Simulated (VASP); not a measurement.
# Cu (P-6m2) in VASP: notebook

Runs on Cu. Level: PBE. Tasks: single point.

All numbers are computed with VASP 6.6.1; they aren't measurements. Logs are shortened: lines on timing, memory, paths and dates and some standing lists are left out, and cuts for length are marked.

### Step 1. The cell of the first run

It takes space group P-6m2 (No. 187, hexagonal). The conventional cell has a = 2.567 Å, b = 2.567 Å, c = 16.772 Å, α = 90.00°, β = 90.00°, γ = 120.00°. Within 3.4 Å of Cu (site symmetry -6m2) lie 12 Cu at 2.57 Å. Within 3.4 Å of Cu (site symmetry 3m) lie 12 Cu at 2.57 Å. Within 3.4 Å of Cu (site symmetry 3m) lie 12 Cu at 2.56 to 2.57 Å. Cu (site symmetry 3m) has 12 Cu at 2.56 to 2.57 Å within 3.4 Å. Within 3.4 Å of Cu (site symmetry -6m2) lie 12 Cu at 2.57 Å.

### Step 2. Single point, PBE

The input, INCAR:

```
ALGO = Fast
EDIFF = 1E-7
ENCUT = 520
GGA = PE
ISIF = 2
ISMEAR = 0
LASPH = T
LCHARG = F
LREAL = F
LWAVE = F
NBANDS = 54
NELM = 100
PREC = Accurate
SIGMA = 0.1
```

The input, KPOINTS:

```
k-points
0
Gamma
  18 18 3
```

The input, POSCAR:

```
Cu
1.0
    2.5669756386      0.0000000000      0.0000000000
   -1.2834878193      2.2230661139      0.0000000000
    0.0000000000      0.0000000000     16.7715450595
Cu
8
Direct
    0.0000000000      0.0000000000      0.0000000000
    0.3333333333      0.6666666667      0.1253337422
    0.0000000000      0.0000000000      0.2502649318
    0.6666666667      0.3333333333      0.3749062083
    0.3333333333      0.6666666667      0.5000000000
    0.6666666667      0.3333333333      0.6250937917
    0.0000000000      0.0000000000      0.7497350682
    0.3333333333      0.6666666667      0.8746662578
```

Potentials or basis: VASP PAW PBE potentials, release 64 (Cu).

Command:

```console
$ cat potpaw_PBE.64/Cu/POTCAR > POTCAR
$ mpirun -np 1 vasp_std > vasp.out
```

OUTCAR:

```text
EDIFF = 1E-7
   ENCUT = 520
   GGA = PE
   ISIF = 2
   ISMEAR = 0
   LASPH = T
   LREAL = F
   NELM = 100
   PREC = Accurate

 ion  position               nearest neighbor table
   1  0.000  0.000  0.000-   2 2.57   8 2.57   2 2.57   8 2.57   2 2.57   8 2.57
   2  0.333  0.667  0.125-   3 2.57   3 2.57   3 2.57   1 2.57   1 2.57   1 2.57
   3  0.000  0.000  0.250-   4 2.56   4 2.56   4 2.56   2 2.57   2 2.57   2 2.57
   4  0.667  0.333  0.375-   3 2.56   3 2.56   3 2.56   5 2.57   5 2.57   5 2.57
   5  0.333  0.667  0.500-   4 2.57   6 2.57   4 2.57   6 2.57   4 2.57   6 2.57
   6  0.667  0.333  0.625-   7 2.56   7 2.56   7 2.56   5 2.57   5 2.57   5 2.57
   7  0.000  0.000  0.750-   6 2.56   6 2.56   6 2.56   8 2.57   8 2.57   8 2.57
   8  0.333  0.667  0.875-   7 2.57   7 2.57   7 2.57   1 2.57   1 2.57   1 2.57

  LATTYP: Found a hexagonal cell.
 ALAT       =     2.5669756386
 C/A-ratio  =     6.5335817011

  Lattice vectors:

 A1 = (   2.5669756386,   0.0000000000,   0.0000000000)
 A2 = (  -1.2834878193,   2.2230661139,   0.0000000000)
 A3 = (   0.0000000000,   0.0000000000,  16.7715450595)

Analysis of symmetry for initial positions (statically):
=====================================================================
 Subroutine PRICEL returns:
 Original cell was already a primitive cell.

 Routine SETGRP: Setting up the symmetry group for a
 hexagonal supercell.

 Subroutine GETGRP returns: Found 12 space group operations
 (whereof 12 operations were pure point group operations)
 out of a pool of 24 trial point group operations.

The static configuration has the point symmetry D_3h.

Analysis of symmetry for dynamics (positions and initial velocities):
=====================================================================
 Subroutine PRICEL returns:
 Original cell was already a primitive cell.

 Routine SETGRP: Setting up the symmetry group for a
 hexagonal supercell.

 Subroutine GETGRP returns: Found 12 space group operations
 (whereof 12 operations were pure point group operations)
 out of a pool of 24 trial point group operations.

The dynamic configuration has the point symmetry D_3h.

 Subroutine INISYM returns: Found 12 space group operations
 (whereof 12 operations are pure point group operations),
 and found     1 'primitive' translations

----------------------------------------------------------------------------------------

                                     Primitive cell

  volume of cell :      95.7078

  direct lattice vectors                    reciprocal lattice vectors
     2.566975639  0.000000000  0.000000000     0.389563494  0.224914588  0.000000000
    -1.283487819  2.223066114  0.000000000     0.000000000  0.449829177  0.000000000
     0.000000000  0.000000000 16.771545059     0.000000000  0.000000000  0.059624799

  length of vectors
     2.566975639  2.566975639 16.771545059     0.449829177  0.449829177  0.059624799

  position of ions in fractional coordinates (direct lattice)
     0.000000000  0.000000000  0.000000000
     0.333333333  0.666666667  0.125333742
     0.000000000  0.000000000  0.250264932
     0.666666667  0.333333333  0.374906208
     0.333333333  0.666666667  0.500000000
     0.666666667  0.333333333  0.625093792
     0.000000000  0.000000000  0.749735068
     0.333333333  0.666666667  0.874666258

  ion indices of the primitive-cell ions
   primitive index   ion index
                 1           1
                 2           2
                 3           3
                 4           4
                 5           5
                 6           6
                 7           7
                 8           8

----------------------------------------------------------------------------------------

 KPOINTS: k-points

Automatic generation of k-mesh.
 Grid dimensions read from file:
 generate k-points for:   18   18    3

 Generating k-lattice:

  Cartesian coordinates                     Fractional coordinates (reciprocal lattice)
     0.021642416  0.012495255  0.000000000     0.055555556  0.000000000  0.000000000
     0.000000000  0.024990510  0.000000000     0.000000000  0.055555556  0.000000000
     0.000000000  0.000000000  0.019874933     0.000000000  0.000000000  0.333333333

  Length of vectors
     0.024990510  0.024990510  0.019874933

  Shift w.r.t. Gamma in fractional coordinates (k-lattice)
     0.000000000  0.000000000  0.000000000

 Subroutine IBZKPT returns following result:
 ===========================================

 Found     74 irreducible k-points:

 Following reciprocal coordinates:
            Coordinates               Weight
  0.000000  0.000000  0.000000      1.000000
  0.055556  0.000000  0.000000      6.000000
  0.111111  0.000000  0.000000      6.000000
  0.166667  0.000000  0.000000      6.000000
  0.222222  0.000000  0.000000      6.000000
  0.277778  0.000000  0.000000      6.000000
[... 16 lines left out ...]
  0.333333  0.111111  0.000000     12.000000
  0.388889  0.111111  0.000000     12.000000
 [... further k-points ...]
   k-points           NKPTS =     74   k-points in BZ     NKDIM =     74   number of bands    NBANDS=     54
   number of dos      NEDOS =    301   number of ions     NIONS =      8
   total plane-waves  NPLWV =  50400
   dimension x,y,z NGX =    20 NGY =   20 NGZ =  126
   dimension x,y,z NGXF=    40 NGYF=   40 NGZF=  252
   ions per type =               8
   NGX,Y,Z   is equivalent  to a cutoff of  12.95, 12.95, 12.49 a.u.
   NGXF,Y,Z  is equivalent  to a cutoff of  25.91, 25.91, 24.98 a.u.
 SYSTEM =  unknown system
   PREC   = accura    normal or accurate (medium, high low for compatibility)
   ISTART =      0    job   : 0-new  1-cont  2-samecut
   ICHARG =      2    charge: 1-file 2-atom 10-const
   ISPIN  =      1    spin polarized calculation?
   LNONCOLLINEAR =      F non collinear calculations
   LSORBIT =      F    spin-orbit coupling
   LASPH  =      T    aspherical Exc in radial PAW
   ENCUT  =  520.0 eV  38.22 Ry    6.18 a.u.   4.77  4.77 31.18*2*pi/ulx,y,z
   NELM   =    100;   NELMIN=  2; NELMDL= -5     # of ELM steps
   EDIFF  = 0.1E-06   stopping-criterion for ELM
   LREAL  =      F    real-space projection
   EDIFFG = 0.1E-05   stopping-criterion for IOM
   NSW    =      0    number of steps for IOM
   IBRION =     -1    ionic relax: 0-MD 1-quasi-New 2-CG
   NFREE  =      0    steps in history (QN), initial steepest desc. (CG)
   ISIF   =      2    stress and relaxation
   ISYM   =      2    0-nonsym 1-usesym 2-fastsym
   POTIM  = 0.5000    time-step for ionic-motion
   TEBEG  =    0.0;   TEEND  =   0.0 temperature during run
   PSTRESS=    0.0 pullay stress
   NELECT =      88.0000    total number of electrons
   NUPDOWN=      -1.0000    fix difference up-down
   EMIN   =  10.00;   EMAX   =-10.00  energy-range for DOS
   EFERMI =   0.00;   METHOD = LEGACY
   ISMEAR =     0;   SIGMA  =   0.10  broadening in eV -4-tet -1-fermi 0-gaus
   EFERMI_NEDOS =   21; number of points for ismear=-14 and -15
   IALGO  =     68    algorithm
   IMIX   =      4    mixing-type and parameters
     AMIX     =   0.40;   BMIX     =  1.00
     AMIX_MAG =   1.60;   BMIX_MAG =  1.00
  volume/ion in A,a.u.               =      11.96        80.73
  Fermi-wavevector in a.u.,A,eV,Ry     =   1.591915  3.008284 34.479812  2.534195
  Thomas-Fermi vector in A             =   2.690382
   LORBIT       =      0    0 simple, 1 ext, 2 COOP (PROOUT), +10 PAW based schemes
   GGA     = PE    functional components
   LHFCALC =     F    Hartree Fock is set to
   AEXX    =    0.0000 exact exchange contribution
   IVDW    =     0    specifies the selected vdW correction
   LEPSILON=     F    determine dielectric tensor
   LRPA    =     F    only Hartree local field effects (RPA)
 non-spin polarized calculation
 RMM-DIIS sequential band-by-band and
 Gauss-broadening in eV      SIGMA  =   0.10
  energy-cutoff  :      520.00
  volume of cell :       95.71
 maximum number of plane-waves:      2597
 NGX is ok and might be reduce to    20

 number of electron      88.0000021 magnetization

 Free energy of the ion-electron system (eV)
  ---------------------------------------------------
  ext. energy  EPLUGINS =         0.00000000
  ---------------------------------------------------
  free energy    TOTEN  =       -29.79522134 eV

  energy without entropy =      -29.78171491  energy(sigma->0) =      -29.78846813

 E-fermi :   7.3800     XC(G=0): -12.6509

 val. band max:        7.3764174922   @ k =   0.1111   0.0000   0.3333
 cond. band min:       7.4223514481   @ k =   0.1667   0.0000   0.3333
 fundamental gap:      0.0459339559
 Fermi energy:         7.3799861964

 k-point     1 :       0.0000    0.0000    0.0000
  band No.  band energies     occupation
      1      -1.8269      2.00000
      2      -1.2766      2.00000
      3      -1.2609      2.00000
      4       0.2756      2.00000
      5       0.2789      2.00000
      6       1.9769      2.00000
[... 46 lines left out ...]
     53      19.7599      0.00000
     54      26.0796      0.00000

 k-point     2 :       0.0556    0.0000    0.0000
  band No.  band energies     occupation
      1      -1.7277      2.00000
      2      -1.1797      2.00000
      3      -1.1641      2.00000
      4       0.3645      2.00000
      5       0.3678      2.00000
      6       2.0494      2.00000
[... 46 lines left out ...]
     53      19.8383      0.00000
     54      26.1542      0.00000
[... 1195 lines left out ...]
     53      14.7599      0.00000
     54      14.8787      0.00000

 k-point    24 :       0.3889    0.1111    0.0000
  band No.  band energies     occupation
      1       2.5851      2.00000
      2       2.6427      2.00000
      3       2.7090      2.00000
      4       2.7941      2.00000
      5       2.8954      2.00000
      6       3.0322      2.00000
[... 46 lines left out ...]
     53      14.5728      0.00000
     54      14.7902      0.00000

 [... further k-points ...]

------------------------ aborting loop because EDIFF is reached ----------------------------------------

  FORCE on cell =-STRESS in cart. coord.  units (eV):
  Direction    XX          YY          ZZ          XY          YZ          ZX
  --------------------------------------------------------------------------------------
  -------------------------------------------------------------------------------------
  Total        0.2855061      0.2855061      0.2660655      0.0000000      0.0000000     -0.0000000
  in kB        4.7794599      4.7794599      4.4540184      0.0000000      0.0000000     -0.0000000
  external PRESSURE =       4.6709794 kB  Pullay stress =       0.0000000 kB

 VOLUME and BASIS-vectors are now :
 -----------------------------------------------------------------------------
  energy-cutoff  :      520.00
  volume of cell :       95.71
      direct lattice vectors                 reciprocal lattice vectors
     2.566975639  0.000000000  0.000000000     0.389563494  0.224914588  0.000000000
    -1.283487819  2.223066114  0.000000000     0.000000000  0.449829177  0.000000000
     0.000000000  0.000000000 16.771545059     0.000000000  0.000000000  0.059624799

 POSITION                                       TOTAL-FORCE (eV/Angst)
 -----------------------------------------------------------------------------------
      0.00000      0.00000      0.00000         0.000000      0.000000     -0.000000
     -0.00000      1.48204      2.10204        -0.000000     -0.000000     -0.000361
      0.00000      0.00000      4.19733         0.000000      0.000000     -0.001666
      1.28349      0.74102      6.28776         0.000000     -0.000000      0.001451
     -0.00000      1.48204      8.38577         0.000000      0.000000     -0.000000
      1.28349      0.74102     10.48379         0.000000     -0.000000     -0.001451
      0.00000      0.00000     12.57422         0.000000      0.000000      0.001666
     -0.00000      1.48204     14.66950        -0.000000      0.000000      0.000361
 -----------------------------------------------------------------------------------
    total drift:                                0.000002     -0.000001      0.000000

  FREE ENERGIE OF THE ION-ELECTRON SYSTEM (eV)
  ---------------------------------------------------
  free  energy   TOTEN  =       -29.7952213423 eV

  energy  without entropy=      -29.7817149113  energy(sigma->0) =      -29.78846813
```

Wall time 4.2 min (1 thread of Intel Xeon 6975P-C (Granite Rapids), shared host); peak memory 0.39 GiB.

What came out:

| Item | Value |
| --- | --- |
| Free energy | -29.7952 eV |
| Pressure | 0.5 GPa |
| Band gap on the k mesh | zero (bands 44 and 45 overlap by 5.17 eV) |

Levels at points of the mesh, in eV from the Fermi level:
```tsv
k point	band 41	band 42	band 43	band 44	band 45	band 46	band 47	band 48	band 49	band 50
(0.00, 0.00, 0.00)	-1.96	-1.74	-1.74	-1.70	-1.70	-1.62	-1.62	-0.92	3.74	6.85
(0.50, 0.00, 0.00)	-0.35	-0.19	0.13	0.81	0.82	1.33	1.41	1.57	4.30	4.31
```

### Step 3. Single point, PBE

The input, INCAR:

```
SYSTEM = Cu
PREC     = Accurate       ! precision mode
ENCUT    = 600            ! plane-wave cutoff, eV
EDIFF    = 1E-6           ! SCF threshold, eV
ISMEAR   = 0              ! smearing method
SIGMA    = 0.1            ! smearing width, eV
LREAL    = .False.        ! projectors in reciprocal space
LASPH    = .True.         ! aspherical terms in the spheres
NELM     = 120            ! most SCF steps
ALGO     = Normal         ! electronic algorithm
ISIF     = 2              ! what is computed and relaxed
LWAVE    = .False.        ! write WAVECAR
LCHARG   = .True.         ! write CHGCAR
GGA      = PE             ! functional
LELF     = .True.         ! ELF
LVHAR    = .True.       
NBANDS   = 54             ! bands
GGA_COMPAT= .False.
```

The input, KPOINTS:

```
regular mesh
0
Gamma
  18 18 3
  0 0 0
```

POSCAR is that of step 2.

Potentials or basis: VASP PAW PBE potentials, release 64 (Cu).

Command:

```console
$ cat potpaw_PBE.64/Cu/POTCAR > POTCAR
$ mpirun -np 1 vasp_std > vasp.out
```

Run time: 14 min. Hardware: 1 thread of Oxide Virtual Turin-like, shared host; peak memory 0.43 GiB.

Results (log left out):

| Quantity | Value |
| --- | --- |
| Free energy | -29.7954 eV |
| Pressure | 0.4 GPa |
| Band gap on the k mesh | zero (bands 44 and 45 overlap by 5.17 eV) |

Levels at points of the mesh, in eV from the Fermi level:
```
           k point  band 41  band 42  band 43  band 44  band 45  band 46  band 47  band 48  band 49  band 50
(0.00, 0.00, 0.00)    -1.96    -1.74    -1.74    -1.70    -1.70    -1.62    -1.62    -0.92     3.74     6.85
(0.50, 0.00, 0.00)    -0.35    -0.19     0.13     0.81     0.82     1.33     1.41     1.57     4.30     4.31
```

The gap in the log of VASP goes by the Fermi energy; the results here count the filled bands.